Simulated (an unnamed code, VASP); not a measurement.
**Cu3O2 in VASP and in the unnamed code**

```
CELL_PARAMETERS angstrom
-1.99265 1.99265 3.86650
1.99265 -1.99265 3.86650
1.99265 1.99265 -3.86650
ATOMIC_POSITIONS crystal
Cu 0.25000 0.75000 0.50000
Cu 0.75000 0.25000 0.50000
Cu 0.00000 0.00000 0.00000
O 0.00000 0.50000 0.50000
O 0.50000 0.00000 0.50000
```

Alike in both runs: task single point; functional PBE; k mesh 14 × 14 × 14; occupations gaussian, width 0.15 eV; no spin polarisation.

|  | VASP | unnamed code |
| --- | --- | --- |
| version | VASP 6.6.1 | unnamed code |
| potentials or method | VASP PAW PBE potentials, release 64 (Cu, O) | scalar-relativistic, plane waves, PAW |
| plane-wave cutoff (eV) | 520 | 520 |
| valence electrons in the cell | 45 | 69 |

The unnamed code gave:

| Property | Result |
| --- | --- |
| gap on the k mesh at the Fermi level (eV) | none |
| pressure (GPa) | -5.7 |
| traceless stress, the component that is largest in VASP (GPa) | -11.77 |

Question: Which values does VASP return?

Answer: gap on the k mesh at the Fermi level (eV): none; pressure (GPa): -5.2; traceless stress, the component that is largest in VASP (GPa): -11.45.

A gap of «none» marks a metal or a gap that the smearing closes. VASP's potentials hold 45 valence electrons a cell and the unnamed code's 69, so a difference there can come from the potentials and not from the codes.

How long it took:

|  | VASP | unnamed code |
| --- | --- | --- |
| wall time | not given | 17 s |
| run on | 1 core | 4 threads |
| processor | Intel Xeon 6975P-C (Granite Rapids) | Arm Neoverse V2 |
| launch command | `mpirun -np 1 vasp_std > vasp.out` | `dft run input.yaml --threads 4 --pin off --max-ram 8192MiB --backend cpu --events-out ev --progress --plain --runs-dir out` |

Each time is that of a single run on a host shared with other jobs, which can slow it. A time includes anything else that the run computed. The unnamed code was a development build. These times show the scale of the cost.
